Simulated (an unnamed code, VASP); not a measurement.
Two plane-wave programs on WBrF4

```
CELL_PARAMETERS angstrom
3.67707 0.00000 0.00000
0.00000 3.67707 0.00000
0.00000 0.00000 6.74010
ATOMIC_POSITIONS crystal
W 0.50000 0.50000 0.50000
Br 0.00000 0.00000 0.00000
F 0.00000 0.00000 0.69479
F 0.50000 0.50000 0.23085
F 0.50000 0.50000 0.76915
F 0.00000 0.00000 0.30521
```

Change from the starting cell: species swapped into the YHoC4 type (P4/mmm, No. 123).

Alike in both runs: functional PBE; k mesh 6 × 6 × 4; occupations gaussian, width 0.1 eV; collinear spin.

The unnamed code relaxed the structure, and its values are those at the end. VASP's run is a single point on that final structure, the one shown.

```csv
,VASP,unnamed code
version,VASP 6.6.1,unnamed code
potentials or method,"VASP PAW PBE potentials, release 64 (W_sv, Br, F)","scalar-relativistic, plane waves, PAW"
plane-wave cutoff (eV),520,420
valence electrons in the cell,49,49
```

VASP gave:

- gap on the k mesh at the Fermi level (eV): none
- pressure (GPa): 0.2
- rms of the force components (eV/Å): 0.150
- net moment per atom (μB): 0.00
- size of the moment on the site where the two differ most (μB): 0.00

**Question.** Estimate the unnamed code's values.

**Answer.** gap on the k mesh at the Fermi level (eV): none; pressure (GPa): 0.0; rms of the force components (eV/Å): 0.007; net moment per atom (μB): 0.17; size of the moment on the site where the two differ most (μB): 0.38.

The net moments are unlike, so the other rows may belong to different states. Site moments also hang on the region over which each program counts them. A gap of «none» marks a metal or a gap that the smearing closes. The unnamed code's warnings: no starting moments.

Neither program's run includes spin-orbit coupling.

Cost of the runs:

|  | unnamed code | VASP |
| --- | --- | --- |
| wall time | 5.8 min | not given |
| run on | 1 thread | 1 core |
| processor | AMD EPYC (Zen 3) | Intel Xeon Platinum 8488C (Sapphire Rapids) |
| launch command | `dft run input.yaml --threads 1 --pin off --max-ram 2560MiB --backend cpu --events-out ev --progress --plain --runs-dir out` | `mpirun -np 1 vasp_std > vasp.out` |

Each time is that of a single run on a shared host, so it is rough. The unnamed code's time covers its whole relaxation, of 15 steps. The unnamed code was a development build.
